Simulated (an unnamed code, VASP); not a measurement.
# Cr in VASP and in the unnamed code

```xyz
1
Lattice="-1.3942 1.3942 1.3942 1.3942 -1.3942 1.3942 1.3942 1.3942 -1.3942" Properties=species:S:1:pos:R:3 pbc="T T T"
Cr    0.0000    0.0000    0.0000
```

Alike in both runs: functional LDA; k mesh 20 × 20 × 20; occupations gaussian, width 0.1 eV; no spin polarisation.

The unnamed code relaxed the structure, and its values are those at the end. VASP's run is a single point on that final structure, the one shown.

|  | VASP | unnamed code |
| --- | --- | --- |
| version | VASP 6.6.1 | unnamed code |
| potentials or method | VASP PAW LDA potentials, release 64 (Cr_pv) | scalar-relativistic, plane waves, PAW |
| plane-wave cutoff (eV) | 520 | 420 |
| valence electrons in the cell | 12 | 14 |

|  | VASP | unnamed code | unnamed code less VASP |
| --- | --- | --- | --- |
| gap on the k mesh at the Fermi level (eV) | none | none | - |
| pressure (GPa) | 0.1 | 0.0 | -0.12 |

LDA's correlation is that of Perdew and Zunger in VASP and of Perdew and Wang (1992) in the unnamed code. A gap of «none» marks a metal or a gap that the smearing closes. VASP's potentials hold 12 valence electrons a cell and the unnamed code's 14, so a difference there can come from the potentials and not from the codes.

Run times:

|  | VASP | unnamed code |
| --- | --- | --- |
| wall time | not given | 10 s |
| run on | 1 core | 2 threads |
| processor | Intel Xeon Platinum 8259CL (Skylake/Cascade Lake) | Intel Xeon at 2.5 GHz (Skylake/Cascade Lake) |
| launch command | `mpirun -np 1 vasp_std > vasp.out` | `dft run input.yaml --threads 2 --pin off --max-ram 5120MiB --backend cpu --events-out ev --progress --plain --runs-dir out` |

Each time is that of a single run on a host shared with other jobs, which can slow it. The unnamed code's time covers its whole relaxation, of 4 steps. The unnamed code was a development build.
